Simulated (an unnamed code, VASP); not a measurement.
**One calculation of HfTi3O8, two programs**

File INCAR:

```
PREC = Accurate ; ENCUT = 520
EDIFF = 1E-7 ; ISMEAR = 0
SIGMA = 0.01 ; LREAL = False
LASPH = True ; NELM = 150
ALGO = Normal ; ISIF = 2
LWAVE = False ; LCHARG = True
MAGMOM = 0 0 0 0 0 0 0 0 0 0 0 0 0 0 0 0 0 0 0 0 0 0 0 0 0 0 0 0 0 0 0 0 0 0 0 0 ; LORBIT = 11
LSORBIT = True ; GGA_COMPAT = False
LORBMOM = True ; LMAXMIX = 4
GGA = PE ; LVHAR = True
NBANDS = 116 ; KPAR = 8
```

The input KPOINTS:

```
regular mesh
0
Gamma
  6 6 4
```

Contents of POSCAR:

```
HfTi3O8
1.0
    3.2798867980     -3.3033058383      0.0000000000
    3.2798867980      3.3033058383      0.0000000000
    0.0000000000      0.0000000000      6.0534623837
Ti Hf O
3 1 8
Direct
    0.5000000000      0.5000000000      0.2553700898
    0.5000000000      0.5000000000      0.7446299102
    0.0000000000      0.0000000000      0.5000000000
    0.0000000000      0.0000000000      0.0000000000
    0.1998449373      0.1998449373      0.2634434675
    0.8001550627      0.8001550627      0.2634434675
    0.6867176153      0.3132823847      0.0000000000
    0.3132823847      0.6867176153      0.0000000000
    0.1998449373      0.1998449373      0.7365565325
    0.8001550627      0.8001550627      0.7365565325
    0.6946327173      0.3053672827      0.5000000000
    0.3053672827      0.6946327173      0.5000000000
```

Input for the unnamed code:

```yaml
crystal:
  lattice:
    - [3.279886798, -3.3033058383, 0.0]
    - [3.279886798, 3.3033058383, 0.0]
    - [0.0, 0.0, 6.0534623837]
  atoms:
    - { symbol: Ti, position: [0.5, 0.5, 0.2553700898] }
    - { symbol: Hf, position: [0.0, 0.0, 0.0] }
    - { symbol: O, position: [0.1998449373, 0.1998449373, 0.2634434675] }
    - { symbol: O, position: [0.8001550627, 0.8001550627, 0.2634434675] }
    - { symbol: O, position: [0.6867176153, 0.3132823847, 0.0] }
    - { symbol: O, position: [0.3132823847, 0.6867176153, 0.0] }
    - { symbol: Ti, position: [0.5, 0.5, 0.7446299102] }
    - { symbol: Ti, position: [0.0, 0.0, 0.5] }
    - { symbol: O, position: [0.1998449373, 0.1998449373, 0.7365565325] }
    - { symbol: O, position: [0.8001550627, 0.8001550627, 0.7365565325] }
    - { symbol: O, position: [0.6946327173, 0.3053672827, 0.5] }
    - { symbol: O, position: [0.3053672827, 0.6946327173, 0.5] }
kpoints:
  mp_grid: { grid: [6, 6, 4] }
  band_path:
    path:
      - [0.0, 0.0, 0.0]
      - [-0.5, 0.5, 0.0]
      - [-0.4964677771, 0.5035322229, 0.0]
      - [0.4964677771, 0.4964677771, 0.0]
      - [0.0, 0.0, 0.5]
      - [0.4964677771, 0.4964677771, 0.5]
      - [-0.4964677771, 0.5035322229, 0.5]
      - [-0.5, 0.5, 0.5]
      - [0.0, 0.5, 0.0]
    npoints: 1
hamiltonian:
  xc: pbe
scf:
  occupations: { method: fixed }
  n_extra_bands: 14
magnetization:
  noncollinear: true
  spin_orbit: true
output:
  forces: true
  stress: true
  eigenvalues: true
  write_density: true
  write_potential: true
  elf: true
  volumetric_format: npy
```

Alike in both runs: task single point; functional PBE; k mesh 6 × 6 × 4; non-collinear spin, spin-orbit coupling.

|  | VASP | unnamed code |
| --- | --- | --- |
| version | VASP 6.6.1 | unnamed code |
| potentials or method | VASP PAW PBE potentials, release 64 (Ti_sv, Hf_pv, O) | plane waves, PAW |
| plane-wave cutoff (eV) | 520 | 420 |
| occupations | gaussian, width 0.01 eV | fixed |
| valence electrons in the cell | 94 | 110 |

The unnamed code gave:

```
pressure (GPa)                     : 5.1
rms of the force components (eV/Å) : 0.024
```

Q: Which values does VASP return?

A: Pressure (GPa): 4.9; rms of the force components (eV/Å): 0.059.

VASP's potentials hold 94 valence electrons a cell and the unnamed code's 110, so a difference there can come from the potentials and not from the codes.

Time and hardware:

- unnamed code: 7.5 s of wall time on 1 NVIDIA H100 GPU, with 2 threads of an AMD EPYC 7R13 (Zen 3).

Each run was timed once on a shared host, so it is rough. A run may also have computed things that aren't shown. The unnamed code was a development build. These times show the scale of the cost.
